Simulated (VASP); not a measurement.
Crystal: TiO2.

```
CELL_PARAMETERS angstrom
4.68588 0.00000 0.00000
0.00000 4.68588 0.00000
0.00000 0.00000 3.01818
ATOMIC_POSITIONS crystal
Ti 0.00000 0.00000 0.00000
Ti 0.50000 0.50000 0.50000
O 0.30500 0.30500 0.00000
O 0.69500 0.69500 0.00000
O 0.80500 0.19500 0.50000
O 0.19500 0.80500 0.50000
```

```yaml
Program: VASP 6.6.1
Task: relaxation of cell and atoms
Functional: PBE
Potentials_or_basis: VASP PAW PBE potentials, release 64 (Ti_sv, O)
Cutoff: 600 eV
k_mesh: 3 × 3 × 4
Occupations: gaussian, width 0.01 eV
Spin: no spin polarisation
```

At the start: pressure -7.6 GPa; volume 11.05 Å³/atom.

Q: How do energy, volume and symmetry change on relaxing?

A: Over 6 steps the energy falls by 9.8 meV/atom and the volume is 10.66 Å³/atom (-3.5 %); space group P4_2/mnm (No. 136, to 0.1 Å) before and after.

Step by step:
```
step  energy change (eV)  largest force (eV/Å)  pressure (GPa)  volume (Å³)
   1              0.0000                0.1523           -7.56        66.27
   2              0.0350                0.4025           10.95        61.39
   3             -0.0586                0.0628           -0.10        64.05
   4             -0.0586                0.0677            0.06        64.00
   5             -0.0590                0.0166            0.07        63.97
   6             -0.0591                0.0032            0.07        63.96
```

Final structure:
```
Ti O
1.0
     4.64092    0.00000    0.00000
     0.00000    4.64092    0.00000
     0.00000    0.00000    2.96961
Ti O
2 4
Direct
  0.00000 0.00000 0.00000
  0.50000 0.50000 0.50000
  0.30495 0.30495 0.00000
  0.69505 0.69505 0.00000
  0.80495 0.19505 0.50000
  0.19505 0.80495 0.50000
```

Caveat: the k points lie up to 0.53 Å⁻¹ apart in the final cell.

Time and hardware: the PBE cell relaxation behind this (6 atoms in its input) needed 1.9 min of wall time on one MPI rank of Intel Xeon (Emerald Rapids). Launch command: `mpirun -np 1 vasp_std > vasp.out`. The host was shared with other jobs.
